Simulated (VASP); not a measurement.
Set up this calculation in VASP 6.6.1, as the native input.

```yaml
Task: relaxation of cell and atoms
Functional: r2SCAN
Potentials_or_basis: VASP PAW PBE potentials, release 64 (Hg, Te)
Cutoff: 600 eV
k_mesh: 6 × 6 × 4
Occupations: gaussian, width 0.02 eV
Spin: no spin polarisation
Dipole_correction: no
Further_INCAR_settings: ALGO = Normal; EDIFF = 1e-06; IBRION = 2; EDIFFG = -0.01; NSW = 80; ISIF = 3
```

HgTe:

```
Hg Te
1.0
     4.65544    0.00000    0.00000
    -2.32772    4.03173    0.00000
     0.00000    0.00000   10.42319
Hg Te
3 3
Direct
  0.31614 0.31614 0.00000
  0.00000 0.68386 0.66667
  0.68386 0.00000 0.33333
  0.48557 0.48557 0.50000
  0.00000 0.51443 0.16667
  0.51443 0.00000 0.83333
```

These files were run (other wordings do the same):

POSCAR

```
HgTe
1.0
    4.6554375016      0.0000000000      0.0000000000
   -2.3277187508      4.0317271421      0.0000000000
    0.0000000000      0.0000000000     10.4231886400
Hg Te
3 3
Direct
    0.3161415300      0.3161415300      0.0000000000
    0.0000000000      0.6838584700      0.6666666667
    0.6838584700      0.0000000000      0.3333333333
    0.4855709500      0.4855709500      0.5000000000
    0.0000000000      0.5144290500      0.1666666667
    0.5144290500      0.0000000000      0.8333333333
```

INCAR.step1

```
PREC = Accurate
ENCUT = 600
ISMEAR = 0
SIGMA = 0.02
LREAL = False
LASPH = True
NELM = 80
GGA = PE
ALGO = Normal
EDIFF = 1E-4
LWAVE = True
LCHARG = False
```

INCAR.step2

```
PREC = Accurate
ENCUT = 600
EDIFF = 1E-6
ISMEAR = 0
SIGMA = 0.02
LREAL = False
LASPH = True
NELM = 80
ALGO = Normal
ISIF = 3
LWAVE = False
LCHARG = False
METAGGA = R2SCAN
LMIXTAU = True
IBRION = 2
NSW = 80
EDIFFG = -0.01
ISTART = 1
```

KPOINTS

```
regular mesh
0
Gamma
  6 6 4
```

Potentials or basis: VASP PAW PBE potentials, release 64 (Hg, Te).

Command:

```sh
$ cat potpaw_PBE.64/Hg/POTCAR potpaw_PBE.64/Te/POTCAR > POTCAR
$ cp INCAR.step1 INCAR
$ mpirun -np 1 vasp_std > vasp.out
$ cp INCAR.step2 INCAR
$ mpirun -np 1 vasp_std > vasp.out
```

It gave:

```json
{
 "Relaxed volume": "32.64 Å³/atom",
 "Relaxed cell": "a = 4.666 Å, b = 4.666 Å, c = 10.388 Å, α = 90.00°, β = 90.00°, γ = 120.00°",
 "Space group after relaxing (to 0.1 Å)": "P3_121 (No. 152)",
 "Energy gained by relaxing": "0.1 meV/atom",
 "Ionic steps": "3",
 "Pressure after relaxing": "0.0 GPa",
 "Largest force after relaxing": "0.006 eV/Å",
 "Band gap on the k mesh": "0.85 eV (least direct gap 1.04 eV)"
}
```

Caveat: the PAW data sets were made with another functional, which shifts forces and pressure a little; spin-orbit coupling is left out, which moves the levels of the heavy elements.

Wall time 15 min on 1 thread of AMD EPYC 9R45 96-Core Processor (Zen 5), on a shared host, peak memory 0.47 GiB.
